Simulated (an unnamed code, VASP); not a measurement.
**Ru in VASP and in the unnamed code**

File INCAR:

```
ALGO = Fast ; EDIFF = 1E-7
ENCUT = 520 ; GGA = PS
ISIF = 2 ; ISMEAR = 0
LASPH = T ; LCHARG = F
LREAL = F ; LWAVE = F
NBANDS = 21 ; NELM = 80
PREC = Accurate ; SIGMA = 0.15
```

Contents of KPOINTS:

```
k-points
0
Gamma
  24 24 12
```

The input POSCAR:

```
Ru
1.0
    2.5975673609      0.0000000000      0.0000000000
   -1.2987836804      2.2495593225      0.0000000000
    0.0000000000      0.0000000000      4.2819000000
Ru
2
Direct
    0.3333333333      0.6666666667      0.2500000000
    0.6666666667      0.3333333333      0.7500000000
```

Input for the unnamed code:

```yaml
crystal:
  lattice:
    - [2.5975673609, 0.0, 0.0]
    - [-1.2987836804, 2.2495593225, 0.0]
    - [0.0, 0.0, 4.2819]
  atoms:
    - { symbol: Ru, position: [0.3333333333, 0.6666666667, 0.25] }
    - { symbol: Ru, position: [0.6666666667, 0.3333333333, 0.75] }
basis:
  ecutwfc: 420
kpoints:
  mp_grid: { grid: [24, 24, 12] }
hamiltonian:
  xc: pbesol
scf:
  occupations: { method: gaussian, width: 0.15 }
output:
  forces: true
  stress: true
  eigenvalues: true
  write_density: true
  write_potential: true
  elf: true
  volumetric_format: npy
```

Change from the starting cell: strain -0.040 along x and y, +0.000 along z, atoms carried along.

Alike in both runs: task single point; functional PBEsol; k mesh 24 × 24 × 12; occupations gaussian, width 0.15 eV; no spin polarisation.

```csv
,VASP,unnamed code
version,VASP 6.6.1,unnamed code
potentials or method,"VASP PAW PBE potentials, release 64 (Ru_pv)","scalar-relativistic, plane waves, PAW"
plane-wave cutoff (eV),520,420
valence electrons in the cell,28,32
```

|  | VASP | unnamed code | unnamed code less VASP |
| --- | --- | --- | --- |
| gap on the k mesh at the Fermi level (eV) | none | none | - |
| pressure (GPa) | 25.5 | 25.5 | -0.08 |
| traceless stress, the component that is largest in VASP (GPa) | -16.55 | -16.56 | -0.008 |

VASP's potentials were made for PBE, not for PBEsol. A gap of «none» marks a metal or a gap that the smearing closes. VASP's potentials hold 28 valence electrons a cell and the unnamed code's 32, so a difference there can come from the potentials and not from the codes.

Run times:

|  | VASP | unnamed code |
| --- | --- | --- |
| wall time | not given | 8.1 s |
| run on | 1 core | 1 thread |
| processor | AMD EPYC 7R13 (Zen 3) | Intel Xeon Platinum 8488C (Sapphire Rapids) |
| launch command | `mpirun -np 1 vasp_std > vasp.out` | `dft run input.yaml --threads 1 --pin off --max-ram 2560MiB --backend cpu --events-out ev --progress --plain --runs-dir out` |

Each run was timed once on a shared host, so it is rough. A run may also have computed things that aren't shown. The unnamed code was a development build. These times show the scale of the cost.
